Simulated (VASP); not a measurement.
# Sb (Im-3m) in VASP: electric field gradients with r2SCAN

Aim: the electric field gradients of Sb with r2SCAN.

Program: VASP 6.6.1. These are calculated values, not measurements. Logs are shortened: lines on timing, memory, paths and dates and some standing lists are left out, and cuts for length are marked.

## 1. The cell of the first run

It takes space group Im-3m (No. 229, cubic). The conventional cell has a = 3.792 Å, b = 3.792 Å, c = 3.792 Å, α = 90.00°, β = 90.00°, γ = 90.00°. Sb (site symmetry m-3m) has 14 Sb at 3.28 to 3.79 Å within 4.3 Å.

This isn't the form of Sb at room conditions, which is rhombohedral.

## 2. Electric field gradients, r2SCAN

File POSCAR:

```
Sb
1.0
   -1.8959232765      1.8959232765      1.8959232765
    1.8959232765     -1.8959232765      1.8959232765
    1.8959232765      1.8959232765     -1.8959232765
Sb
1
Direct
    0.0000000000      0.0000000000      0.0000000000
```

File INCAR.step1:

```
SYSTEM = Sb
PREC = Accurate
ENCUT = 440
ISMEAR = -1
SIGMA = 0.05
LREAL = .FALSE.
LASPH = .TRUE.
NELM = 120
NBANDS = 8
GGA = PE
ALGO = Normal
EDIFF = 1E-5
LWAVE = .TRUE.
LCHARG = .FALSE.
GGA_COMPAT = .FALSE.
```

File INCAR.step2:

```
SYSTEM = Sb
PREC = Accurate
ENCUT = 440
EDIFF = 1E-8
ISMEAR = -1
SIGMA = 0.05
LREAL = .FALSE.
LASPH = .TRUE.
NELM = 120
ALGO = Normal
ISIF = 2
LWAVE = .FALSE.
LCHARG = .FALSE.
METAGGA = R2SCAN
LMIXTAU = .TRUE.
LEFG = .TRUE.
NBANDS = 8
ISTART = 1
GGA_COMPAT = .FALSE.
```

File KPOINTS:

```
Automatic mesh
0
G
  17 17 17
  0 0 0
```

Potentials or basis: VASP PAW PBE potentials, release 64 (Sb).

Started as:

```
> cat potpaw_PBE.64/Sb/POTCAR > POTCAR
> cp INCAR.step1 INCAR
> mpirun -np 1 vasp_std > vasp.out
> cp INCAR.step2 INCAR
> mpirun -np 1 vasp_std > vasp.out
```

OUTCAR:

```text
SYSTEM = Sb
   PREC = Accurate
   ENCUT = 440
   EDIFF = 1E-8
   ISMEAR = -1
   LREAL = .FALSE.
   LASPH = .TRUE.
   NELM = 120
   ISIF = 2
   METAGGA = R2SCAN
   ISTART = 1

 ion  position               nearest neighbor table
   1  0.000  0.000  0.000-

  LATTYP: Found a body centered cubic cell.
 ALAT       =     3.7918465530

  Lattice vectors:

 A1 = (  -1.8959232765,   1.8959232765,   1.8959232765)
 A2 = (   1.8959232765,  -1.8959232765,   1.8959232765)
 A3 = (   1.8959232765,   1.8959232765,  -1.8959232765)

Analysis of symmetry for initial positions (statically):
=====================================================================
 Subroutine PRICEL returns:
 Original cell was already a primitive cell.

 Routine SETGRP: Setting up the symmetry group for a
 body centered cubic supercell.

 Subroutine GETGRP returns: Found 48 space group operations
 (whereof 48 operations were pure point group operations)
 out of a pool of 48 trial point group operations.

The static configuration has the point symmetry O_h .

Analysis of symmetry for dynamics (positions and initial velocities):
=====================================================================
 Subroutine PRICEL returns:
 Original cell was already a primitive cell.

 Routine SETGRP: Setting up the symmetry group for a
 body centered cubic supercell.

 Subroutine GETGRP returns: Found 48 space group operations
 (whereof 48 operations were pure point group operations)
 out of a pool of 48 trial point group operations.

The dynamic configuration has the point symmetry O_h .

 Subroutine INISYM returns: Found 48 space group operations
 (whereof 48 operations are pure point group operations),
 and found     1 'primitive' translations

----------------------------------------------------------------------------------------

                                     Primitive cell

  volume of cell :      27.2598

  direct lattice vectors                    reciprocal lattice vectors
    -1.895923277  1.895923277  1.895923277     0.000000000  0.263723752  0.263723752
     1.895923277 -1.895923277  1.895923277     0.263723752  0.000000000  0.263723752
     1.895923277  1.895923277 -1.895923277     0.263723752  0.263723752  0.000000000

  length of vectors
     3.283835442  3.283835442  3.283835442     0.372961707  0.372961707  0.372961707

  position of ions in fractional coordinates (direct lattice)
     0.000000000  0.000000000  0.000000000

  ion indices of the primitive-cell ions
   primitive index   ion index
                 1           1

----------------------------------------------------------------------------------------

 KPOINTS: Automatic mesh

Automatic generation of k-mesh.
 Grid dimensions read from file:
 generate k-points for:   17   17   17

 Generating k-lattice:

  Cartesian coordinates                     Fractional coordinates (reciprocal lattice)
     0.000000000  0.015513162  0.015513162     0.058823529  0.000000000  0.000000000
     0.015513162  0.000000000  0.015513162     0.000000000  0.058823529  0.000000000
     0.015513162  0.015513162  0.000000000     0.000000000  0.000000000  0.058823529

  Length of vectors
     0.021938924  0.021938924  0.021938924

  Shift w.r.t. Gamma in fractional coordinates (k-lattice)
     0.000000000  0.000000000  0.000000000

 Subroutine IBZKPT returns following result:
 ===========================================

 Found    165 irreducible k-points:

 Following reciprocal coordinates:
            Coordinates               Weight
  0.000000  0.000000  0.000000      1.000000
  0.058824  0.000000  0.000000     12.000000
  0.117647  0.000000  0.000000     12.000000
  0.176471  0.000000  0.000000     12.000000
  0.235294  0.000000  0.000000     12.000000
  0.294118  0.000000  0.000000     12.000000
[... 16 lines left out ...]
  0.411765  0.117647  0.000000     48.000000
  0.176471  0.176471  0.000000     24.000000
 [... further k-points ...]
   k-points           NKPTS =    165   k-points in BZ     NKDIM =    165   number of bands    NBANDS=      8
   number of dos      NEDOS =    301   number of ions     NIONS =      1
   total plane-waves  NPLWV =  13824
   dimension x,y,z NGX =    24 NGY =   24 NGZ =   24
   dimension x,y,z NGXF=    48 NGYF=   48 NGZF=   48
   ions per type =               1
   NGX,Y,Z   is equivalent  to a cutoff of  12.15, 12.15, 12.15 a.u.
   NGXF,Y,Z  is equivalent  to a cutoff of  24.30, 24.30, 24.30 a.u.
 SYSTEM =  Sb
   PREC   = accura    normal or accurate (medium, high low for compatibility)
   ISTART =      1    job   : 0-new  1-cont  2-samecut
   ICHARG =      0    charge: 1-file 2-atom 10-const
   ISPIN  =      1    spin polarized calculation?
   LNONCOLLINEAR =      F non collinear calculations
   LSORBIT =      F    spin-orbit coupling
   LASPH  =      T    aspherical Exc in radial PAW
   ENCUT  =  440.0 eV  32.34 Ry    5.69 a.u.   5.62  5.62  5.62*2*pi/ulx,y,z
   NELM   =    120;   NELMIN=  2; NELMDL=  0     # of ELM steps
   EDIFF  = 0.1E-07   stopping-criterion for ELM
   LREAL  =      F    real-space projection
   EDIFFG = 0.1E-06   stopping-criterion for IOM
   NSW    =      0    number of steps for IOM
   IBRION =     -1    ionic relax: 0-MD 1-quasi-New 2-CG
   NFREE  =      0    steps in history (QN), initial steepest desc. (CG)
   ISIF   =      2    stress and relaxation
   ISYM   =      2    0-nonsym 1-usesym 2-fastsym
   POTIM  = 0.5000    time-step for ionic-motion
   TEBEG  =    0.0;   TEEND  =   0.0 temperature during run
   PSTRESS=    0.0 pullay stress
   NELECT =       5.0000    total number of electrons
   NUPDOWN=      -1.0000    fix difference up-down
   EMIN   =  10.00;   EMAX   =-10.00  energy-range for DOS
   EFERMI =   0.00;   METHOD = LEGACY
   ISMEAR =    -1;   SIGMA  =   0.05  broadening in eV -4-tet -1-fermi 0-gaus
   EFERMI_NEDOS =   21; number of points for ismear=-14 and -15
   IALGO  =     38    algorithm
   IMIX   =      4    mixing-type and parameters
     AMIX     =   0.40;   BMIX     =  1.00
     AMIX_MAG =   1.60;   BMIX_MAG =  1.00
  volume/ion in A,a.u.               =      27.26       183.96
  Fermi-wavevector in a.u.,A,eV,Ry     =   0.930159  1.757747 11.771715  0.865197
  Thomas-Fermi vector in A             =   2.056518
   LORBIT       =      0    0 simple, 1 ext, 2 COOP (PROOUT), +10 PAW based schemes
   METAGGA = R2SCAN    functional components
   LHFCALC =     F    Hartree Fock is set to
   AEXX    =    0.0000 exact exchange contribution
   IVDW    =     0    specifies the selected vdW correction
   LEPSILON=     F    determine dielectric tensor
   LRPA    =     F    only Hartree local field effects (RPA)
 non-spin polarized calculation
  energy-cutoff  :      440.00
  volume of cell :       27.26
 maximum number of plane-waves:       603
   NGX = 11   NGY = 11   NGZ = 11

 number of electron       5.0000000 magnetization

 Free energy of the ion-electron system (eV)
  ---------------------------------------------------
  ext. energy  EPLUGINS =         0.00000000
  ---------------------------------------------------
  free energy    TOTEN  =       -25.34336820 eV

  energy without entropy =      -25.33631504  energy(sigma->0) =      -25.33984162

 E-fermi :   8.2413     XC(G=0): -10.7175

 val. band max:        8.2038176358   @ k =  -0.4706  -0.4706   0.1176
 cond. band min:       8.2467938185   @ k =   0.2353   0.1176   0.1176
 fundamental gap:      0.0429761827
 Fermi energy:         8.2413392845

 k-point     1 :       0.0000    0.0000    0.0000
  band No.  band energies     occupation
      1      -5.1341      2.00000
      2      13.8977      0.00000
      3      13.8977      0.00000
      4      13.8977      0.00000
      5      19.1321      0.00000
      6      19.1321      0.00000
      7      19.1321      0.00000
      8      20.8760      0.00000

 k-point     2 :       0.0588    0.0000    0.0000
  band No.  band energies     occupation
      1      -5.0583      2.00000
      2      13.3018      0.00000
      3      13.6337      0.00000
      4      13.8399      0.00000
      5      18.6916      0.00000
      6      18.8105      0.00000
      7      19.4821      0.00000
      8      20.3399      0.00000
[... 221 lines left out ...]
 k-point    23 :       0.4118    0.1176    0.0000
  band No.  band energies     occupation
      1      -0.8476      2.00000
      2       2.8055      2.00000
      3       8.5753      0.00251
      4      11.3366      0.00000
      5      15.8390      0.00000
      6      17.6421      0.00000
      7      21.4521      0.00000
      8      22.7220      0.00000

 k-point    24 :       0.1765    0.1765    0.0000
  band No.  band energies     occupation
      1      -3.1310      2.00000
      2       7.0697      2.00000
      3       9.2386      0.00000
      4      11.9135      0.00000
      5      16.9152      0.00000
      6      17.9234      0.00000
      7      20.4693      0.00000
      8      21.5970      0.00000

 [... further k-points ...]

------------------------ aborting loop because EDIFF is reached ----------------------------------------

  FORCE on cell =-STRESS in cart. coord.  units (eV):
  Direction    XX          YY          ZZ          XY          YZ          ZX
  --------------------------------------------------------------------------------------
  -------------------------------------------------------------------------------------
  Total       -0.1310034     -0.1310034     -0.1310034     -0.0000000     -0.0000000     -0.0000000
  in kB       -7.6996503     -7.6996503     -7.6996503     -0.0000000     -0.0000000     -0.0000000
  external PRESSURE =      -7.6996503 kB  Pullay stress =       0.0000000 kB

 VOLUME and BASIS-vectors are now :
 -----------------------------------------------------------------------------
  energy-cutoff  :      440.00
  volume of cell :       27.26
      direct lattice vectors                 reciprocal lattice vectors
    -1.895923277  1.895923277  1.895923277     0.000000000  0.263723752  0.263723752
     1.895923277 -1.895923277  1.895923277     0.263723752  0.000000000  0.263723752
     1.895923277  1.895923277 -1.895923277     0.263723752  0.263723752  0.000000000

 POSITION                                       TOTAL-FORCE (eV/Angst)
 -----------------------------------------------------------------------------------
      0.00000      0.00000      0.00000         0.000000      0.000000     -0.000000
 -----------------------------------------------------------------------------------
    total drift:                                0.000000     -0.000000     -0.000000

  FREE ENERGIE OF THE ION-ELECTRON SYSTEM (eV)
  ---------------------------------------------------
  free  energy   TOTEN  =       -25.3433682031 eV

  energy  without entropy=      -25.3363150401  energy(sigma->0) =      -25.33984162

 Electric field gradients (V/A^2)
---------------------------------------------------------------------
 ion       V_xx      V_yy      V_zz      V_xy      V_xz      V_yz
---------------------------------------------------------------------
   1       0.000     0.000     0.000    -0.000    -0.000    -0.000
---------------------------------------------------------------------

 Electric field gradients after diagonalization (V/A^2)
 (convention: |V_zz| > |V_xx| > |V_yy|)
----------------------------------------------------------------------
 ion       V_xx      V_yy      V_zz     asymmetry (V_yy - V_xx)/ V_zz
----------------------------------------------------------------------
   1       0.000     0.000    -0.000       0.000
----------------------------------------------------------------------

           NMR quadrupolar parameters

 Cq : quadrupolar parameter    Cq=e*Q*V_zz/h
 eta: asymmetry parameters     (V_yy - V_xx)/ V_zz
 Q  : nuclear electric quadrupole moment in mb (millibarn)
----------------------------------------------------------------------
 ion       Cq(MHz)       eta       Q (mb)
----------------------------------------------------------------------
   1      -0.000       0.000       1.000
----------------------------------------------------------------------
```

It took 80 s on 1 thread of Intel Xeon (Emerald Rapids), shared host; peak memory 0.16 GiB.

What came out:

```yaml
Free_energy: -25.3434 eV
Pressure: -0.8 GPa
Band_gap_on_the_k_mesh: zero (an odd number of electrons rules out a gap without spin polarisation)
Largest_electric_field_gradient_by_atom: under 0.05 V/Å² on every atom
```

Levels at points of the mesh, in eV from the Fermi level:
```
           k point  band 1  band 2  band 3  band 4  band 5  band 6  band 7  band 8
(0.00, 0.00, 0.00)  -13.38    5.66    5.66    5.66   10.89   10.89   10.89   12.63
```

Caveat: the PAW data sets were made with another functional, which shifts forces and pressure a little; spin-orbit coupling is left out, which moves the levels of the heavy elements; an odd number of electrons without spin polarisation forces a metal; a magnetic or distorted state may lie lower.

The gap in the log of VASP goes by the Fermi energy; the results here count the filled bands.